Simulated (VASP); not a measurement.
CdS: single point with PBEsol-based global hybrid with 25 % exact exchange

Crystal: CdS.

```
Cd S
1.0
     4.26117    0.00000    0.00000
    -2.13058    3.69028    0.00000
     0.00000    0.00000    5.80417
Cd S
1 1
Direct
  0.00000 0.00000 0.44269
  0.66667 0.33333 0.43431
```

| Item | Value |
| --- | --- |
| Program | VASP 6.6.1 |
| Task | single point |
| Functional | PBEsol-based global hybrid with 25 % exact exchange |
| Potentials or basis | VASP PAW PBE potentials, release 64 (Cd, S) |
| Cutoff | 520 eV |
| k mesh | 4 × 4 × 3 |
| Occupations | fermi-dirac, width 0.05 eV |
| Spin | no spin polarisation |
| Dipole correction | no |
| Grid for exact exchange (PRECFOCK) | Normal |
| Share of exact exchange | 0.25 |
| Further INCAR settings | ALGO = Normal; EDIFF = 1e-06; NBANDS = 16 |

The pressure is -1.6 GPa, the largest force is 0.024 eV/Å and the band gap on the k mesh is 3.16 eV.

Forces on the atoms (eV/Å):
```
Cd   0.000  0.000 -0.024
S    0.000  0.000  0.024
```

Stress tensor (GPa, compression positive):
```
-2.37  0.00  0.00
 0.00 -2.37  0.00
 0.00  0.00  0.01
```

Levels at points of the mesh, in eV from the valence-band top:
```
           k point  band 6  band 7  band 8  band 9  band 10  band 11  band 12  band 13
(0.00, 0.00, 0.00)   -8.10   -1.26    0.00    0.00     3.16     7.20     8.76     8.76
(0.50, 0.00, 0.00)   -7.87   -3.88   -1.40   -0.30     5.44     6.87     8.48     9.07
```

Wall time 5.2 min on 1 thread of Intel(R) Xeon(R) Platinum 8488C (Sapphire Rapids), with other jobs on the host, peak memory 0.23 GiB.

Caveat: the k points lie up to 0.43 Å⁻¹ apart; the PAW data sets were made with another functional, which shifts forces and pressure a little. A k mesh can miss the band edges.
